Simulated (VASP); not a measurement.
# Ca (I4_1/amd) in VASP: notebook

Ca is run at these levels: PBE; tasks: single point.

Everything below comes from runs of VASP 6.6.1. Logs are shortened: lines on timing, memory, paths and dates and some standing lists are left out, and cuts for length are marked.

### 1 The cell of the first run

The structure is tetragonal, space group I4_1/amd (No. 141). Conventional cell: a = 7.148 Å, b = 7.148 Å, c = 10.053 Å, α = 90.00°, β = 90.00°, γ = 90.00°. Within 5.5 Å of Ca (site symmetry -4m2) lie 16 Ca at 4.17 to 4.37 Å. Ca (site symmetry 2/m) has 12 Ca at 3.56 to 4.19 Å within 4.7 Å.

### 2 Single point, PBE (42.80 Å³/atom)

Input file INCAR:

```
SYSTEM = Ca
PREC     = Accurate       ! precision mode
ENCUT    = 520            ! plane-wave cutoff, eV
EDIFF    = 1E-6           ! SCF threshold, eV
ISMEAR   = 0              ! smearing method
SIGMA    = 0.1            ! smearing width, eV
LREAL    = .False.        ! projectors in reciprocal space
LASPH    = .True.         ! aspherical terms in the spheres
NELM     = 100            ! most SCF steps
ALGO     = Fast           ! electronic algorithm
ISIF     = 2              ! what is computed and relaxed
LWAVE    = .False.        ! write WAVECAR
LCHARG   = .True.         ! write CHGCAR
GGA      = PE             ! functional
LELF     = .True.         ! ELF
LVHAR    = .True.       
NBANDS   = 39             ! bands
```

Input file KPOINTS:

```
Automatic mesh
0
Gamma
  8 8 8
  0 0 0
```

Input file POSCAR:

```
Ca
1.0
   -3.5739404280      3.5739404280      5.0266289074
    3.5739404280     -3.5739404280      5.0266289074
    3.5739404280      3.5739404280     -5.0266289074
Ca
6
Direct
    0.0000000000      0.0000000000      0.0000000000
    0.7500000000      0.2500000000      0.5000000000
    0.3750000000      0.6250000000      0.7500000000
    0.3750000000      0.1250000000      0.7500000000
    0.3750000000      0.6250000000      0.2500000000
    0.8750000000      0.6250000000      0.2500000000
```

Potentials or basis: VASP PAW PBE potentials, release 64 (Ca_sv).

Started as:

```bash
cat potpaw_PBE.64/Ca_sv/POTCAR > POTCAR
mpirun -np 1 vasp_std > vasp.out
```

OUTCAR:

```text
SYSTEM = Ca
   PREC = Accurate
   ENCUT = 520
   EDIFF = 1E-6
   ISMEAR = 0
   LREAL = .False.
   LASPH = .True.
   NELM = 100
   ISIF = 2
   GGA = PE

 ion  position               nearest neighbor table
   1  0.000  0.000  0.000-
   2  0.750  0.250  0.500-
   3  0.375  0.625  0.750-
   4  0.375  0.125  0.750-
   5  0.375  0.625  0.250-
   6  0.875  0.625  0.250-

  LATTYP: Found a body centered tetragonal cell.
 ALAT       =     7.1478808560
 C/A-ratio  =     1.4064668980

  Lattice vectors:

 A1 = (  -3.5739404280,   3.5739404280,   5.0266289074)
 A2 = (   3.5739404280,  -3.5739404280,   5.0266289074)
 A3 = (   3.5739404280,   3.5739404280,  -5.0266289074)

Analysis of symmetry for initial positions (statically):
=====================================================================
 Subroutine PRICEL returns:
 Original cell was already a primitive cell.

 Routine SETGRP: Setting up the symmetry group for a
 body centered tetragonal supercell.

 Subroutine GETGRP returns: Found 16 space group operations
 (whereof  8 operations were pure point group operations)
 out of a pool of 16 trial point group operations.

The static configuration has the point symmetry D_2d.
 The point group associated with its full space group is D_4h.

Analysis of symmetry for dynamics (positions and initial velocities):
=====================================================================
 Subroutine PRICEL returns:
 Original cell was already a primitive cell.

 Routine SETGRP: Setting up the symmetry group for a
 body centered tetragonal supercell.

 Subroutine GETGRP returns: Found 16 space group operations
 (whereof  8 operations were pure point group operations)
 out of a pool of 16 trial point group operations.

The dynamic configuration has the point symmetry D_2d.
 The point group associated with its full space group is D_4h.

 Subroutine INISYM returns: Found 16 space group operations
 (whereof  8 operations are pure point group operations),
 and found     1 'primitive' translations

----------------------------------------------------------------------------------------

                                     Primitive cell

  volume of cell :     256.8215

  direct lattice vectors                    reciprocal lattice vectors
    -3.573940428  3.573940428  5.026628907     0.000000000  0.139901604  0.099470243
     3.573940428 -3.573940428  5.026628907     0.139901604  0.000000000  0.099470243
     3.573940428  3.573940428 -5.026628907     0.139901604  0.139901604  0.000000000

  length of vectors
     7.128330698  7.128330698  7.128330698     0.171658930  0.171658930  0.197850746

  position of ions in fractional coordinates (direct lattice)
     0.000000000  0.000000000  0.000000000
     0.750000000  0.250000000  0.500000000
     0.375000000  0.625000000  0.750000000
     0.375000000  0.125000000  0.750000000
     0.375000000  0.625000000  0.250000000
     0.875000000  0.625000000  0.250000000

  ion indices of the primitive-cell ions
   primitive index   ion index
                 1           1
                 2           2
                 3           3
                 4           4
                 5           5
                 6           6

----------------------------------------------------------------------------------------

 KPOINTS: Automatic mesh

Automatic generation of k-mesh.
 Grid dimensions read from file:
 generate k-points for:    8    8    8

 Generating k-lattice:

  Cartesian coordinates                     Fractional coordinates (reciprocal lattice)
     0.000000000  0.017487701  0.012433780     0.125000000  0.000000000 -0.000000000
     0.017487701  0.000000000  0.012433780     0.000000000  0.125000000 -0.000000000
     0.017487701  0.017487701  0.000000000     0.000000000  0.000000000  0.125000000

  Length of vectors
     0.021457366  0.021457366  0.024731343

  Shift w.r.t. Gamma in fractional coordinates (k-lattice)
     0.000000000  0.000000000  0.000000000

 Subroutine IBZKPT returns following result:
 ===========================================

 Found     59 irreducible k-points:

 Following reciprocal coordinates:
            Coordinates               Weight
  0.000000  0.000000  0.000000      1.000000
  0.125000  0.000000 -0.000000      8.000000
  0.250000  0.000000 -0.000000      8.000000
  0.375000  0.000000 -0.000000      8.000000
  0.500000  0.000000 -0.000000      4.000000
  0.125000  0.125000 -0.000000      8.000000
[... 16 lines left out ...]
  0.250000  0.125000  0.125000     16.000000
  0.375000  0.125000  0.125000      8.000000
 [... further k-points ...]
   k-points           NKPTS =     59   k-points in BZ     NKDIM =     59   number of bands    NBANDS=     39
   number of dos      NEDOS =    301   number of ions     NIONS =      6
   total plane-waves  NPLWV = 157464
   dimension x,y,z NGX =    54 NGY =   54 NGZ =   54
   dimension x,y,z NGXF=   108 NGYF=  108 NGZF=  108
   ions per type =               6
   NGX,Y,Z   is equivalent  to a cutoff of  12.59, 12.59, 12.59 a.u.
   NGXF,Y,Z  is equivalent  to a cutoff of  25.19, 25.19, 25.19 a.u.
 SYSTEM =  Ca
   PREC   = accura    normal or accurate (medium, high low for compatibility)
   ISTART =      0    job   : 0-new  1-cont  2-samecut
   ICHARG =      2    charge: 1-file 2-atom 10-const
   ISPIN  =      1    spin polarized calculation?
   LNONCOLLINEAR =      F non collinear calculations
   LSORBIT =      F    spin-orbit coupling
   LASPH  =      T    aspherical Exc in radial PAW
   ENCUT  =  520.0 eV  38.22 Ry    6.18 a.u.  13.25 13.25 13.25*2*pi/ulx,y,z
   NELM   =    100;   NELMIN=  2; NELMDL= -5     # of ELM steps
   EDIFF  = 0.1E-05   stopping-criterion for ELM
   LREAL  =      F    real-space projection
   EDIFFG = 0.1E-04   stopping-criterion for IOM
   NSW    =      0    number of steps for IOM
   IBRION =     -1    ionic relax: 0-MD 1-quasi-New 2-CG
   NFREE  =      0    steps in history (QN), initial steepest desc. (CG)
   ISIF   =      2    stress and relaxation
   ISYM   =      2    0-nonsym 1-usesym 2-fastsym
   POTIM  = 0.5000    time-step for ionic-motion
   TEBEG  =    0.0;   TEEND  =   0.0 temperature during run
   PSTRESS=    0.0 pullay stress
   NELECT =      60.0000    total number of electrons
   NUPDOWN=      -1.0000    fix difference up-down
   EMIN   =  10.00;   EMAX   =-10.00  energy-range for DOS
   EFERMI =   0.00;   METHOD = LEGACY
   ISMEAR =     0;   SIGMA  =   0.10  broadening in eV -4-tet -1-fermi 0-gaus
   EFERMI_NEDOS =   21; number of points for ismear=-14 and -15
   IALGO  =     68    algorithm
   IMIX   =      4    mixing-type and parameters
     AMIX     =   0.40;   BMIX     =  1.00
     AMIX_MAG =   1.60;   BMIX_MAG =  1.00
  volume/ion in A,a.u.               =      42.80       288.85
  Fermi-wavevector in a.u.,A,eV,Ry     =   1.008281  1.905374 13.832089  1.016630
  Thomas-Fermi vector in A             =   2.141138
   LORBIT       =      0    0 simple, 1 ext, 2 COOP (PROOUT), +10 PAW based schemes
   GGA     = PE    functional components
   LHFCALC =     F    Hartree Fock is set to
   AEXX    =    0.0000 exact exchange contribution
   IVDW    =     0    specifies the selected vdW correction
   LEPSILON=     F    determine dielectric tensor
   LRPA    =     F    only Hartree local field effects (RPA)
 non-spin polarized calculation
 RMM-DIIS sequential band-by-band and
 Gauss-broadening in eV      SIGMA  =   0.10
  energy-cutoff  :      520.00
  volume of cell :      256.82
 maximum number of plane-waves:      6942
 NGX is ok and might be reduce to    54

 number of electron      60.0000000 magnetization

 Free energy of the ion-electron system (eV)
  ---------------------------------------------------
  ext. energy  EPLUGINS =         0.00000000
  ---------------------------------------------------
  free energy    TOTEN  =       -11.05312211 eV

  energy without entropy =      -11.01063572  energy(sigma->0) =      -11.03187892

 E-fermi :   1.9676     XC(G=0):  -7.6679

 val. band max:        1.9655482966   @ k =  -0.1250   0.5000   0.1250
 cond. band min:       1.9704230026   @ k =  -0.3750  -0.3750   0.1250
 fundamental gap:      0.0048747059
 Fermi energy:         1.9675820753

 k-point     1 :       0.0000    0.0000    0.0000
  band No.  band energies     occupation
      1     -40.3851      2.00000
      2     -40.3833      2.00000
      3     -39.9648      2.00000
      4     -39.9348      2.00000
      5     -39.9348      2.00000
      6     -39.9343      2.00000
[... 31 lines left out ...]
     38       2.6571      0.00000
     39       3.3875      0.00000

 k-point     2 :       0.1250    0.0000   -0.0000
  band No.  band energies     occupation
      1     -40.3850      2.00000
      2     -40.3833      2.00000
      3     -39.9640      2.00000
      4     -39.9355      2.00000
      5     -39.9348      2.00000
      6     -39.9344      2.00000
[... 31 lines left out ...]
     38       2.7551      0.00000
     39       3.3900      0.00000

 k-point     3 :       0.2500    0.0000   -0.0000
  band No.  band energies     occupation
      1     -40.3849      2.00000
      2     -40.3835      2.00000
      3     -39.9617      2.00000
      4     -39.9378      2.00000
      5     -39.9348      2.00000
      6     -39.9344      2.00000
[... 31 lines left out ...]
     38       2.9491      0.00000
     39       3.3789      0.00000

 k-point     4 :       0.3750    0.0000   -0.0000
  band No.  band energies     occupation
      1     -40.3847      2.00000
      2     -40.3836      2.00000
      3     -39.9588      2.00000
      4     -39.9407      2.00000
      5     -39.9348      2.00000
      6     -39.9344      2.00000
[... 31 lines left out ...]
     38       3.1547      0.00000
     39       3.3783      0.00000
[... 754 lines left out ...]
     38       3.1855      0.00000
     39       3.2518      0.00000

 k-point    23 :       0.2500    0.1250    0.1250
  band No.  band energies     occupation
      1     -40.3846      2.00000
      2     -40.3838      2.00000
      3     -39.9568      2.00000
      4     -39.9428      2.00000
      5     -39.9347      2.00000
      6     -39.9344      2.00000
[... 31 lines left out ...]
     38       3.1816      0.00000
     39       3.2812      0.00000

 k-point    24 :       0.3750    0.1250    0.1250
  band No.  band energies     occupation
      1     -40.3845      2.00000
      2     -40.3839      2.00000
      3     -39.9551      2.00000
      4     -39.9445      2.00000
      5     -39.9347      2.00000
      6     -39.9345      2.00000
[... 31 lines left out ...]
     38       3.2720      0.00000
     39       3.2907      0.00000

 [... further k-points ...]

------------------------ aborting loop because EDIFF is reached ----------------------------------------

  FORCE on cell =-STRESS in cart. coord.  units (eV):
  Direction    XX          YY          ZZ          XY          YZ          ZX
  --------------------------------------------------------------------------------------
  -------------------------------------------------------------------------------------
  Total        0.8232648      0.8232648      0.9080579      0.0000000      0.0000000      0.0000000
  in kB        5.1359255      5.1359255      5.6649056      0.0000000      0.0000000      0.0000000
  external PRESSURE =       5.3122522 kB  Pullay stress =       0.0000000 kB

 VOLUME and BASIS-vectors are now :
 -----------------------------------------------------------------------------
  energy-cutoff  :      520.00
  volume of cell :      256.82
      direct lattice vectors                 reciprocal lattice vectors
    -3.573940428  3.573940428  5.026628907     0.000000000  0.139901604  0.099470243
     3.573940428 -3.573940428  5.026628907     0.139901604  0.000000000  0.099470243
     3.573940428  3.573940428 -5.026628907     0.139901604  0.139901604  0.000000000

 POSITION                                       TOTAL-FORCE (eV/Angst)
 -----------------------------------------------------------------------------------
      0.00000      0.00000      0.00000        -0.000000      0.000000     -0.000000
      0.00000      3.57394      2.51331         0.000000     -0.000000     -0.000000
      3.57394      1.78697      1.25666        -0.000000      0.000000      0.000000
      1.78697      3.57394     -1.25666        -0.000000      0.000000      0.000000
      1.78697      0.00000      3.76997        -0.000000      0.000000      0.000000
     -0.00000      1.78697      6.28329        -0.000000      0.000000      0.000000
 -----------------------------------------------------------------------------------
    total drift:                                0.000000     -0.000000      0.000000

  FREE ENERGIE OF THE ION-ELECTRON SYSTEM (eV)
  ---------------------------------------------------
  free  energy   TOTEN  =       -11.0531221149 eV

  energy  without entropy=      -11.0106357184  energy(sigma->0) =      -11.03187892
```

Run time: 12 min. Hardware: 1 thread of AMD EPYC 9R45 (Zen 5), shared host; peak memory 0.63 GiB.

Results:

```yaml
Free_energy: -11.0531 eV
Pressure: 0.5 GPa
Band_gap_on_the_k_mesh: zero (bands 30 and 31 overlap by 0.20 eV)
```

(Part 1 of 2 ends here.)
